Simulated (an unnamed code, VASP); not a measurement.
**MnAs: VASP beside the unnamed code**

```
Mn As
1.0
     0.00000    2.78461    2.78461
     2.78461    0.00000    2.78461
     2.78461    2.78461    0.00000
Mn As
1 1
Direct
  0.00000 0.00000 0.00000
  0.25000 0.25000 0.25000
```

Alike in both runs: task single point; functional PBEsol; k mesh 12 × 12 × 12; occupations gaussian, width 0.05 eV; collinear spin.

|  | VASP | unnamed code |
| --- | --- | --- |
| version | VASP 6.6.1 | unnamed code |
| potentials or method | VASP PAW PBE potentials, release 64 (Mn_pv, As) | scalar-relativistic, plane waves, PAW |
| plane-wave cutoff (eV) | 520 | 420 |
| valence electrons in the cell | 18 | 30 |

```csv
,VASP,unnamed code,unnamed code less VASP
pressure (GPa),-1.2,-1.3,-0.09
net moment per atom (μB),1.76,1.76,+0.008
size of the moment on the site where the two differ most (μB),3.46,3.33,-0.132
```

VASP's potentials were made for PBE, not for PBEsol. Site moments also hang on the region over which each program counts them. With one functional, cell and mesh, what is left measures potentials, basis and numerics. VASP's potentials hold 18 valence electrons a cell and the unnamed code's 30, so a difference there can come from the potentials and not from the codes.
